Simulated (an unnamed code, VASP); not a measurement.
# One calculation of Al2GaP3, two programs

Contents of INCAR:

```
SYSTEM = Al2GaP3
PREC = Accurate
ENCUT = 520
EDIFF = 1E-6
ISMEAR = 0
SIGMA = 0.01
LREAL = .False.
LASPH = .True.
NELM = 100
ALGO = Normal
ISIF = 2
LWAVE = .False.
LCHARG = .False.
GGA = PE
NBANDS = 26
```

The input KPOINTS:

```
Automatic mesh
0
Gamma
  8 8 8
  0 0 0
```

File POSCAR:

```
Al2GaP3
1.0
   -1.9862210340      1.9862210340      8.4170281207
    1.9862210340     -1.9862210340      8.4170281207
    1.9862210340      1.9862210340     -8.4170281207
Al P Ga
2 3 1
Direct
    0.8333289918      0.8333289918      0.0000000000
    0.1666710082      0.1666710082      0.0000000000
    0.2500000000      0.7500000000      0.5000000000
    0.5836993242      0.0836993242      0.5000000000
    0.9163006758      0.4163006758      0.5000000000
    0.5000000000      0.5000000000      0.0000000000
```

Input for the unnamed code:

```yaml
crystal:
  lattice:
    - [-1.986221034, 1.986221034, 8.4170281207]
    - [1.986221034, -1.986221034, 8.4170281207]
    - [1.986221034, 1.986221034, -8.4170281207]
  atoms:
    - { symbol: Al, position: [0.8333289918, 0.8333289918, 0.0] }
    - { symbol: P, position: [0.25, 0.75, 0.5] }
    - { symbol: Al, position: [0.1666710082, 0.1666710082, 0.0] }
    - { symbol: P, position: [0.5836993242, 0.0836993242, 0.5] }
    - { symbol: Ga, position: [0.5, 0.5, 0.0] }
    - { symbol: P, position: [0.9163006758, 0.4163006758, 0.5] }
kpoints:
  mp_grid: { grid: [8, 8, 8] }
hamiltonian:
  xc: pbe
scf:
  occupations: { method: fixed }
  n_extra_bands: 5
output:
  forces: true
  stress: true
  eigenvalues: true
```

Alike in both runs: task single point; functional PBE; k mesh 8 × 8 × 8; no spin polarisation.

```csv
,VASP,unnamed code
version,VASP 6.6.1,unnamed code
potentials or method,"VASP PAW PBE potentials, release 64 (Al, P, Ga_d)","plane waves, PAW"
plane-wave cutoff (eV),520,420
occupations,"gaussian, width 0.01 eV",fixed
valence electrons in the cell,34,34
```

VASP gave:

```
gap on the k mesh at the Fermi level (eV) : 1.75
pressure (GPa)                            : -4.2
rms of the force components (eV/Å)        : 0.012
```

Problem. What did the unnamed code give for the same quantities?

Solution. gap on the k mesh at the Fermi level (eV): 1.75; pressure (GPa): -4.1; rms of the force components (eV/Å): 0.010.

How long it took:

|  | unnamed code | VASP |
| --- | --- | --- |
| wall time | 9.2 s | not given |
| run on | 2 threads | 1 core |
| processor | Arm Neoverse V2 | AMD EPYC 9R45 (Zen 5) |
| launch command | `dft run input.yaml --threads 2 --pin off --max-ram 3686MiB --backend cpu --events-out ev --progress --plain --runs-dir out` | `mpirun -np 1 vasp_std > vasp.out` |

Each run was timed once on a host shared with other jobs, which can slow it. A run may also have computed things that aren't shown. The unnamed code was a development build. These times show the scale of the cost.
